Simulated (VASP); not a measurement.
# CoO (Fm-3m) in VASP: single point with PBE

Aim: the single point of CoO with PBE.

All numbers are computed with VASP 6.6.1; they aren't measurements. Logs are shortened: lines on timing, memory, paths and dates and some standing lists are left out, and cuts for length are marked.

**1. The cell of the first run**

Symmetry: Fm-3m, No. 225, cubic system. The conventional cell has a = 4.260 Å, b = 4.260 Å, c = 4.260 Å, α = 90.00°, β = 90.00°, γ = 90.00°. Co (site symmetry m-3m) has 6 O at 2.13 Å within 2.8 Å. O (site symmetry m-3m) has 6 Co at 2.13 Å within 2.8 Å.

**2. Single point, PBE, collinear spin, ferromagnetic start**

The input, INCAR:

```
PREC = Accurate
ENCUT = 600
EDIFF = 1E-6
ISMEAR = -1
SIGMA = 0.05
LREAL = F
LASPH = T
NELM = 200
ALGO = Normal
ISIF = 2
LWAVE = F
LCHARG = T
ISPIN = 2
MAGMOM = 3 0
LORBIT = 11
LMAXMIX = 4
GGA = PE
LELF = T
LVHAR = T
NBANDS = 18
GGA_COMPAT = F
```

The input, KPOINTS:

```
Automatic mesh
0
Gamma
  4 4 4
```

The input, POSCAR:

```
CoO
1.0
    0.0000000000      2.1300000000      2.1300000000
    2.1300000000      0.0000000000      2.1300000000
    2.1300000000      2.1300000000      0.0000000000
Co O
1 1
Direct
    0.0000000000      0.0000000000      0.0000000000
    0.5000000000      0.5000000000      0.5000000000
```

Potentials or basis: VASP PAW PBE potentials, release 64 (Co, O).

Launch:

```sh
$ cat potpaw_PBE.64/Co/POTCAR potpaw_PBE.64/O/POTCAR > POTCAR
$ mpirun -np 1 vasp_std > vasp.out
```

OUTCAR:

```text
PREC = Accurate
   ENCUT = 600
   EDIFF = 1E-6
   ISMEAR = -1
   LREAL = F
   LASPH = T
   NELM = 200
   ISIF = 2
   ISPIN = 2
   LORBIT = 11
   GGA = PE

 ion  position               nearest neighbor table
   1  0.000  0.000  0.000-   2 2.13   2 2.13   2 2.13   2 2.13   2 2.13   2 2.13
   2  0.500  0.500  0.500-   1 2.13   1 2.13   1 2.13   1 2.13   1 2.13   1 2.13

  LATTYP: Found a face centered cubic cell.
 ALAT       =     4.2600000000

  Lattice vectors:

 A1 = (   0.0000000000,   2.1300000000,   2.1300000000)
 A2 = (   2.1300000000,   0.0000000000,   2.1300000000)
 A3 = (   2.1300000000,   2.1300000000,   0.0000000000)

Analysis of symmetry for initial positions (statically):
=====================================================================
 Subroutine PRICEL returns:
 Original cell was already a primitive cell.

 Routine SETGRP: Setting up the symmetry group for a
 face centered cubic supercell.

 Subroutine GETGRP returns: Found 48 space group operations
 (whereof 48 operations were pure point group operations)
 out of a pool of 48 trial point group operations.

The static configuration has the point symmetry O_h .

Analysis of symmetry for dynamics (positions and initial velocities):
=====================================================================
 Subroutine PRICEL returns:
 Original cell was already a primitive cell.

 Routine SETGRP: Setting up the symmetry group for a
 face centered cubic supercell.

 Subroutine GETGRP returns: Found 48 space group operations
 (whereof 48 operations were pure point group operations)
 out of a pool of 48 trial point group operations.

The dynamic configuration has the point symmetry O_h .

Analysis of structural, dynamic, and magnetic symmetry:
=====================================================================
 Subroutine PRICEL returns:
 Original cell was already a primitive cell.

 Routine SETGRP: Setting up the symmetry group for a
 face centered cubic supercell.

 Subroutine GETGRP returns: Found 48 space group operations
 (whereof 48 operations were pure point group operations)
 out of a pool of 48 trial point group operations.

The overall configuration has the point symmetry O_h .

 Subroutine INISYM returns: Found 48 space group operations
 (whereof 48 operations are pure point group operations),
 and found     1 'primitive' translations

----------------------------------------------------------------------------------------

                                     Primitive cell

  volume of cell :      19.3272

  direct lattice vectors                    reciprocal lattice vectors
     0.000000000  2.130000000  2.130000000    -0.234741784  0.234741784  0.234741784
     2.130000000  0.000000000  2.130000000     0.234741784 -0.234741784  0.234741784
     2.130000000  2.130000000  0.000000000     0.234741784  0.234741784 -0.234741784

  length of vectors
     3.012274888  3.012274888  3.012274888     0.406584697  0.406584697  0.406584697

  position of ions in fractional coordinates (direct lattice)
     0.000000000  0.000000000  0.000000000
     0.500000000  0.500000000  0.500000000

  ion indices of the primitive-cell ions
   primitive index   ion index
                 1           1
                 2           2

----------------------------------------------------------------------------------------

 KPOINTS: Automatic mesh

Automatic generation of k-mesh.
 Grid dimensions read from file:
 generate k-points for:    4    4    4

 Generating k-lattice:

  Cartesian coordinates                     Fractional coordinates (reciprocal lattice)
    -0.058685446  0.058685446  0.058685446     0.250000000  0.000000000  0.000000000
     0.058685446 -0.058685446  0.058685446     0.000000000  0.250000000  0.000000000
     0.058685446  0.058685446 -0.058685446     0.000000000  0.000000000  0.250000000

  Length of vectors
     0.101646174  0.101646174  0.101646174

  Shift w.r.t. Gamma in fractional coordinates (k-lattice)
     0.000000000  0.000000000  0.000000000

 Subroutine IBZKPT returns following result:
 ===========================================

 Found      8 irreducible k-points:

 Following reciprocal coordinates:
            Coordinates               Weight
  0.000000  0.000000  0.000000      1.000000
  0.250000  0.000000  0.000000      8.000000
  0.500000  0.000000  0.000000      4.000000
  0.250000  0.250000  0.000000      6.000000
  0.500000  0.250000  0.000000     24.000000
 -0.250000  0.250000  0.000000     12.000000
  0.500000  0.500000  0.000000      3.000000
 -0.250000  0.500000  0.250000      6.000000
   k-points           NKPTS =      8   k-points in BZ     NKDIM =      8   number of bands    NBANDS=     18
   number of dos      NEDOS =    301   number of ions     NIONS =      2
   total plane-waves  NPLWV =  13824
   dimension x,y,z NGX =    24 NGY =   24 NGZ =   24
   dimension x,y,z NGXF=    48 NGYF=   48 NGZF=   48
   ions per type =               1   1
   NGX,Y,Z   is equivalent  to a cutoff of  13.25, 13.25, 13.25 a.u.
   NGXF,Y,Z  is equivalent  to a cutoff of  26.49, 26.49, 26.49 a.u.
 SYSTEM =  unknown system
   PREC   = accura    normal or accurate (medium, high low for compatibility)
   ISTART =      0    job   : 0-new  1-cont  2-samecut
   ICHARG =      2    charge: 1-file 2-atom 10-const
   ISPIN  =      2    spin polarized calculation?
   LNONCOLLINEAR =      F non collinear calculations
   LSORBIT =      F    spin-orbit coupling
   LASPH  =      T    aspherical Exc in radial PAW
   ENCUT  =  600.0 eV  44.10 Ry    6.64 a.u.   6.02  6.02  6.02*2*pi/ulx,y,z
   NELM   =    200;   NELMIN=  2; NELMDL= -5     # of ELM steps
   EDIFF  = 0.1E-05   stopping-criterion for ELM
   LREAL  =      F    real-space projection
   EDIFFG = 0.1E-04   stopping-criterion for IOM
   NSW    =      0    number of steps for IOM
   IBRION =     -1    ionic relax: 0-MD 1-quasi-New 2-CG
   NFREE  =      0    steps in history (QN), initial steepest desc. (CG)
   ISIF   =      2    stress and relaxation
   ISYM   =      2    0-nonsym 1-usesym 2-fastsym
   POTIM  = 0.5000    time-step for ionic-motion
   TEBEG  =    0.0;   TEEND  =   0.0 temperature during run
   PSTRESS=    0.0 pullay stress
   NELECT =      15.0000    total number of electrons
   NUPDOWN=      -1.0000    fix difference up-down
   EMIN   =  10.00;   EMAX   =-10.00  energy-range for DOS
   EFERMI =   0.00;   METHOD = LEGACY
   ISMEAR =    -1;   SIGMA  =   0.05  broadening in eV -4-tet -1-fermi 0-gaus
   EFERMI_NEDOS =   21; number of points for ismear=-14 and -15
   IALGO  =     38    algorithm
   IMIX   =      4    mixing-type and parameters
     AMIX     =   0.40;   BMIX     =  1.00
     AMIX_MAG =   1.60;   BMIX_MAG =  1.00
  volume/ion in A,a.u.               =       9.66        65.21
  Fermi-wavevector in a.u.,A,eV,Ry     =   1.504466  2.843028 30.795662  2.263417
  Thomas-Fermi vector in A             =   2.615442
   LORBIT       =     11    0 simple, 1 ext, 2 COOP (PROOUT), +10 PAW based schemes
   GGA     = PE    functional components
   LHFCALC =     F    Hartree Fock is set to
   AEXX    =    0.0000 exact exchange contribution
   IVDW    =     0    specifies the selected vdW correction
   LEPSILON=     F    determine dielectric tensor
   LRPA    =     F    only Hartree local field effects (RPA)
 spin polarized calculation
  energy-cutoff  :      600.00
  volume of cell :       19.33
 maximum number of plane-waves:       649
   NGX = 13   NGY = 13   NGZ = 13

 number of electron      15.0000007 magnetization       2.3989563

 Free energy of the ion-electron system (eV)
  ---------------------------------------------------
  ext. energy  EPLUGINS =         0.00000000
  ---------------------------------------------------
  free energy    TOTEN  =       -13.07882111 eV

  energy without entropy =      -13.03823722  energy(sigma->0) =      -13.05852917

 E-fermi :   7.9183     XC(G=0): -12.4084

 val. band max:        7.8740170169   @ k =   0.5000   0.2500   0.0000
 cond. band min:       7.9536897677   @ k =   0.0000   0.0000   0.0000
 fundamental gap:      0.0796727508
 Fermi energy:         7.9182518188

 spin component 1

 k-point     1 :       0.0000    0.0000    0.0000
  band No.  band energies     occupation
      1     -12.3340      1.00000
      2       4.7288      1.00000
      3       4.7288      1.00000
      4       4.7288      1.00000
      5       4.9375      1.00000
      6       4.9375      1.00000
[... 10 lines left out ...]
     17      29.4527      0.00000
     18      32.8752      0.00000
[... 127 lines left out ...]
 k-point     8 :      -0.2500    0.5000    0.2500
  band No.  band energies     occupation
      1     -10.9911      1.00000
      2       1.7775      1.00000
      3       1.7775      1.00000
      4       1.9224      1.00000
      5       5.6654      1.00000
      6       5.9190      1.00000
[... 10 lines left out ...]
     17      37.8793      0.00000
     18      39.2116      0.00000
 Fermi energy:         7.9182518188

 spin component 2

 k-point     1 :       0.0000    0.0000    0.0000
  band No.  band energies     occupation
      1     -12.0596      1.00000
      2       5.0231      1.00000
      3       5.0231      1.00000
      4       5.0231      1.00000
      5       6.7834      1.00000
      6       6.7836      1.00000
[... 10 lines left out ...]
     17      30.2939      0.00000
     18      33.6270      0.00000
[... 127 lines left out ...]
 k-point     8 :      -0.2500    0.5000    0.2500
  band No.  band energies     occupation
      1     -10.6814      1.00000
      2       2.1264      1.00000
      3       2.1264      1.00000
      4       2.6905      1.00000
      5       7.4621      0.99989
      6       7.4624      0.99989
[... 10 lines left out ...]
     17      38.4436      0.00000
     18      39.2324      0.00000

------------------------ aborting loop because EDIFF is reached ----------------------------------------

  FORCE on cell =-STRESS in cart. coord.  units (eV):
  Direction    XX          YY          ZZ          XY          YZ          ZX
  --------------------------------------------------------------------------------------
  -------------------------------------------------------------------------------------
  Total       -0.8425930     -0.8425930     -0.8425930      0.0000000     -0.0000000      0.0000000
  in kB      -69.8489092    -69.8489092    -69.8489092      0.0000000     -0.0000000      0.0000000
  external PRESSURE =     -69.8489092 kB  Pullay stress =       0.0000000 kB

 VOLUME and BASIS-vectors are now :
 -----------------------------------------------------------------------------
  energy-cutoff  :      600.00
  volume of cell :       19.33
      direct lattice vectors                 reciprocal lattice vectors
     0.000000000  2.130000000  2.130000000    -0.234741784  0.234741784  0.234741784
     2.130000000  0.000000000  2.130000000     0.234741784 -0.234741784  0.234741784
     2.130000000  2.130000000  0.000000000     0.234741784  0.234741784 -0.234741784

 POSITION                                       TOTAL-FORCE (eV/Angst)
 -----------------------------------------------------------------------------------
      0.00000      0.00000      0.00000         0.000000      0.000000      0.000000
      2.13000      2.13000      2.13000         0.000000     -0.000000      0.000000
 -----------------------------------------------------------------------------------
    total drift:                                0.000000     -0.000000     -0.000000

  FREE ENERGIE OF THE ION-ELECTRON SYSTEM (eV)
  ---------------------------------------------------
  free  energy   TOTEN  =       -13.0788211143 eV

  energy  without entropy=      -13.0382372194  energy(sigma->0) =      -13.05852917

 total charge

# of ion       s       p       d       tot
------------------------------------------
    1        0.287   0.350   7.186   7.824
    2        1.555   3.405   0.000   4.960
--------------------------------------------------
tot          1.842   3.755   7.186  12.783

 magnetization (x)

# of ion       s       p       d       tot
------------------------------------------
    1        0.022   0.018   2.173   2.213
    2        0.025   0.122   0.000   0.148
--------------------------------------------------
tot          0.047   0.140   2.173   2.361
```

It took 13 s on 1 thread of Intel Xeon (Emerald Rapids), shared host; peak memory 0.15 GiB.

What came out:

```yaml
Free_energy: -13.0788 eV
Pressure: -7.0 GPa
Net_moment: 2.40 μB per cell
Site_moments: Co +2.21; O +0.15 μB
Valence_electrons_inside_the_program's_atomic_spheres: Co 7.82; O 4.96
```

Levels at points of the mesh, in eV from the Fermi level:
Spin up:
```tsv
k point	band 7	band 8	band 9	band 10	band 11	band 12
(0.00, 0.00, 0.00)	-2.75	-2.75	-2.75	1.01	16.85	18.19
(0.50, 0.00, 0.00)	-1.50	0.25	0.25	5.08	9.35	13.47
(0.50, 0.50, 0.00)	-2.13	-1.71	-1.71	5.93	9.80	11.77
```
Spin down:
| k point | band 4 | band 5 | band 6 | band 7 | band 8 | band 9 |
| --- | --- | --- | --- | --- | --- | --- |
| (0.00, 0.00, 0.00) | -2.90 | -1.13 | -1.13 | -1.13 | 0.04 | 0.04 |
| (0.50, 0.00, 0.00) | -4.84 | -0.17 | -0.17 | 0.10 | 2.56 | 2.56 |
| (0.50, 0.50, 0.00) | -4.10 | -2.25 | 0.08 | 0.08 | 0.50 | 0.94 |

Caveat: the k points lie up to 0.64 Å⁻¹ apart; a cell with one magnetic atom can't hold antiferromagnetic order, which such compounds often take; semilocal functionals often make such compounds metallic where correlation or magnetic order opens a gap, which also shifts bond lengths. With open d or f shells a metallic result of PBE can be an artefact of self-interaction; +U or a hybrid may open a gap.
